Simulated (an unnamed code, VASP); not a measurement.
One calculation of Nb, two programs

```xyz
1
Lattice="-1.6231 1.6231 1.6231 1.6231 -1.6231 1.6231 1.6231 1.6231 -1.6231" Properties=species:S:1:pos:R:3 pbc="T T T"
Nb    0.0000    0.0000    0.0000
```

Alike in both runs: task single point; functional LDA; k mesh 5 × 5 × 5; occupations fermi-dirac, width 0.1 eV; no spin polarisation.

```csv
,VASP,unnamed code
version,VASP 6.6.1,unnamed code
potentials or method,"VASP PAW LDA potentials, release 64 (Nb_sv), cutoff 520 eV","plane waves (420 eV) with PAW, scalar-relativistic"
valence electrons in the cell,13,13
```

```csv
,VASP,unnamed code,unnamed code less VASP
pressure (GPa),-0.7,-0.5,+0.16
```

LDA's correlation is that of Perdew and Zunger in VASP and of Perdew and Wang (1992) in the unnamed code.

The k mesh is coarse, so the values compare programs but aren't converged.

Cost of the runs:

|  | VASP | unnamed code |
| --- | --- | --- |
| wall time | not given | 0.24 s |
| run on | 1 core | 2 threads |
| processor | Intel Xeon 8259CL | Arm Neoverse V2 |
| launch command | `mpirun -np 1 vasp_std > vasp.out` | `dft run input.yaml --threads 2 --pin off --max-ram 5120MiB --backend cpu --events-out ev --progress --plain --runs-dir out` |

Each time is that of a single run on a host shared with other jobs, which can slow it. A time includes anything else that the run computed. The unnamed code was a development build.
